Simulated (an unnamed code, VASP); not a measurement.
# One calculation of AlB2N3, two programs

```
Al B N
1.0
     4.07521   -2.35278    0.00000
     4.07521    2.35278    0.00000
     0.00000    0.00000    6.76736
Al B N
2 4 6
Direct
  0.81563 0.18437 0.25000
  0.18437 0.81563 0.75000
  0.15032 0.51444 0.25000
  0.48556 0.84968 0.25000
  0.51444 0.15032 0.75000
  0.84968 0.48556 0.75000
  0.18261 0.43529 0.75000
  0.80124 0.19876 0.75000
  0.56471 0.81739 0.75000
  0.43529 0.18261 0.25000
  0.19876 0.80124 0.25000
  0.81739 0.56471 0.25000
```

Alike in both runs: functional PBE; k mesh 6 × 6 × 4; occupations gaussian, width 0.02 eV; no spin polarisation.

The unnamed code relaxed the structure, and its values are those at the end. VASP's run is a single point on that final structure, the one shown.

```csv
,VASP,unnamed code
version,VASP 6.6.1,unnamed code
potentials or method,"VASP PAW PBE potentials, release 64 (Al, B, N)","scalar-relativistic, plane waves, PAW"
plane-wave cutoff (eV),520,420
valence electrons in the cell,48,48
```

|  | VASP | unnamed code | unnamed code less VASP |
| --- | --- | --- | --- |
| gap on the k mesh at the Fermi level (eV) | 3.47 | 3.47 | -0.002 |
| least direct gap on the mesh (eV) | 3.56 | 3.56 | -0.002 |
| pressure (GPa) | 0.0 | 0.0 | +0.03 |
| rms of the force components (eV/Å) | 0.005 | 0.001 | -0.0041 |

With one functional, cell and mesh, what is left measures potentials, basis and numerics.

Run times:

|  | unnamed code | VASP |
| --- | --- | --- |
| wall time | 26 s | not given |
| run on | 1 thread | 1 core |
| processor | Arm Neoverse V1 | Intel Xeon 6975P-C (Granite Rapids) |
| launch command | `dft run input.yaml --threads 1 --pin off --max-ram 2560MiB --backend cpu --events-out ev --progress --plain --runs-dir out` | `mpirun -np 1 vasp_std > vasp.out` |

Each run was timed once on a shared host, so it is rough. The unnamed code's time covers its whole relaxation, of 2 steps. The unnamed code was a development build.
